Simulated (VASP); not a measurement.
InSb3: single point with PBEsol+D3(BJ)

InSb3:

```xyz
4
Lattice="0.0000 3.6621 3.6621 3.6621 0.0000 3.6621 3.6621 3.6621 0.0000" Properties=species:S:1:pos:R:3 pbc="T T T"
In    0.0000    0.0000    0.3375
Sb    1.8310    1.8310    1.8310
Sb    5.4931    5.4931    5.4931
Sb    3.6621    3.6621    3.6621
```

This cell differs from its parent crystal: atom 1 (In) moved +0.338 Å along Cartesian [0 0 1].

```yaml
Program: VASP 6.6.1
Task: single point
Functional: PBEsol
Dispersion: D3(BJ)
Potentials_or_basis: VASP PAW PBE potentials, release 64 (In_d, Sb)
Cutoff: 520 eV
k_mesh: 12 × 12 × 12
Occupations: gaussian, width 0.15 eV
Spin: no spin polarisation
```

- Pressure: 1.6 GPa
- Largest force: 1.158 eV/Å
- Band gap on the k mesh: zero (bands 14 and 15 overlap by 3.40 eV)
- Dispersion energy per atom: -0.511 eV

Forces in eV/Å, atoms in the order of the input:
```
In   0.000  0.000 -1.158
Sb   0.000  0.000  0.346
Sb   0.000  0.000  0.346
Sb   0.000  0.000  0.466
```

Stress tensor (GPa, compression positive):
```
1.83 0.00 0.00
0.00 1.83 0.00
0.00 0.00 1.04
```

Levels at points of the mesh, in eV from the Fermi level:
```tsv
k point	band 12	band 13	band 14	band 15	band 16	band 17
(0.00, 0.00, 0.00)	-2.68	-2.58	-2.58	-1.84	-0.65	-0.65
(0.50, 0.00, 0.00)	-2.90	-2.75	0.08	0.26	2.04	2.12
(0.50, 0.50, 0.00)	0.67	0.97	0.97	1.83	2.13	2.16
(0.00, 0.50, 0.50)	0.80	1.04	1.10	1.74	2.05	2.08
```

It took 4.4 min on 1 thread of Oxide Virtual Turin-like Processor (shared host), peak memory 0.45 GiB.

Caveat: the cell differs from its parent crystal (atom 1 (In) moved +0.338 Å along Cartesian [0 0 1]); the PAW data sets were made with another functional, which shifts forces and pressure a little; spin-orbit coupling is left out, which moves the levels of the heavy elements.
